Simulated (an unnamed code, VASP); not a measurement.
# Ru: VASP beside the unnamed code

```
CELL_PARAMETERS angstrom
-1.35334 1.35334 4.06387
1.35334 -1.35334 4.06387
1.35334 1.35334 -4.06387
ATOMIC_POSITIONS crystal
Ru 0.85093 0.85093 0.00000
Ru 0.14907 0.14907 0.00000
```

Alike in both runs: functional PBEsol; k mesh 28 × 28 × 28; occupations gaussian, width 0.1 eV; no spin polarisation.

The unnamed code relaxed the structure, and its values are those at the end. VASP's run is a single point on that final structure, the one shown.

|  | VASP | unnamed code |
| --- | --- | --- |
| version | VASP 6.6.1 | unnamed code |
| potentials or method | VASP PAW PBE potentials, release 64 (Ru_pv) | scalar-relativistic, plane waves, PAW |
| plane-wave cutoff (eV) | 500 | 420 |
| valence electrons in the cell | 28 | 32 |

|  | VASP | unnamed code | unnamed code less VASP |
| --- | --- | --- | --- |
| gap on the k mesh at the Fermi level (eV) | none | none | - |
| pressure (GPa) | 0.1 | 0.0 | -0.14 |
| rms of the force components (eV/Å) | 0.009 | 0.001 | -0.0081 |

VASP's potentials were made for PBE, not for PBEsol. A gap of «none» marks a metal or a gap that the smearing closes. VASP's potentials hold 28 valence electrons a cell and the unnamed code's 32, so a difference there can come from the potentials and not from the codes.
